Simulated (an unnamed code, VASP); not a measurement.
**One calculation of InSe, two programs**

The input INCAR:

```
SYSTEM = InSe
PREC = Accurate ; ENCUT = 600
EDIFF = 1E-7 ; ISMEAR = 0
SIGMA = 0.01 ; LREAL = .False.
LASPH = .True. ; NELM = 60
ALGO = Normal ; ISIF = 3
LWAVE = .False. ; LCHARG = .False.
GGA = PE ; IBRION = 2
NSW = 80 ; EDIFFG = -0.05
```

KPOINTS

```
Automatic mesh
0
Gamma
  6 6 2
  0 0 0
```

POSCAR

```
InSe
1.0
    4.0500000000      0.0000000000      0.0000000000
   -2.0250000000      3.5074000000      0.0000000000
    0.0000000000      0.0000000000     16.9300000000
In Se
4 4
Direct
    0.3333333333      0.6666666667      0.1570000000
    0.6666666667      0.3333333333      0.6570000000
    0.3333333333      0.6666666667      0.3430000000
    0.6666666667      0.3333333333      0.8430000000
    0.3333333333      0.6666666667      0.6020000000
    0.6666666667      0.3333333333      0.1020000000
    0.3333333333      0.6666666667      0.8980000000
    0.6666666667      0.3333333333      0.3980000000
```

Input for the unnamed code:

```yaml
crystal:
  lattice:
    - [4.05, 0.0, 0.0]
    - [-2.025, 3.5074, 0.0]
    - [0.0, 0.0, 16.93]
  atoms:
    - { symbol: In, position: [0.3333333333333, 0.6666666666667, 0.157] }
    - { symbol: In, position: [0.6666666666667, 0.3333333333333, 0.657] }
    - { symbol: In, position: [0.3333333333333, 0.6666666666667, 0.343] }
    - { symbol: In, position: [0.6666666666667, 0.3333333333333, 0.843] }
    - { symbol: Se, position: [0.3333333333333, 0.6666666666667, 0.602] }
    - { symbol: Se, position: [0.6666666666667, 0.3333333333333, 0.102] }
    - { symbol: Se, position: [0.3333333333333, 0.6666666666667, 0.898] }
    - { symbol: Se, position: [0.6666666666667, 0.3333333333333, 0.398] }
kpoints:
  mp_grid: { grid: [6, 6, 2] }
hamiltonian:
  xc: pbe
scf:
  occupations: { method: fixed }
relax:
  f_tol: 0.05
  cell: {}
```

Alike in both runs: task relaxation of cell and atoms; functional PBE; k mesh 6 × 6 × 2; no spin polarisation.

|  | VASP | unnamed code |
| --- | --- | --- |
| version | VASP 6.6.1 | unnamed code |
| potentials or method | VASP PAW PBE potentials, release 64 (In_d, Se) | plane waves, PAW |
| plane-wave cutoff (eV) | 600 | 420 |
| occupations | gaussian, width 0.01 eV | fixed |
| valence electrons in the cell | 76 | 116 |

VASP gave:

* relaxed volume (Å³/atom): 31.66
* relaxed length of the cell vector where the two differ most in proportion (Å): 17.384

Q: Estimate the unnamed code's values.

A: Relaxed volume (Å³/atom): 33.46; relaxed length of the cell vector where the two differ most in proportion (Å): 18.490.

One of these differences is far larger than is usual between the two programs; its cause wasn't traced. VASP's potentials hold 76 valence electrons a cell and the unnamed code's 116, so a difference there can come from the potentials and not from the codes.

Time and hardware:

|  | unnamed code | VASP |
| --- | --- | --- |
| wall time | 70 s | not given |
| run on | 1 thread | 1 core |
| processor | Arm Neoverse V2 | virtual AMD Turin |
| launch command | `dft run input.yaml --threads 1 --pin off --max-ram 3072MiB --backend cpu --events-out ev --progress --plain --runs-dir out` | `mpirun -np 1 vasp_std > vasp.out` |

Each time is that of a single run on a shared host, so it is rough. The unnamed code's time covers its whole relaxation, of 8 steps. The unnamed code was a development build.
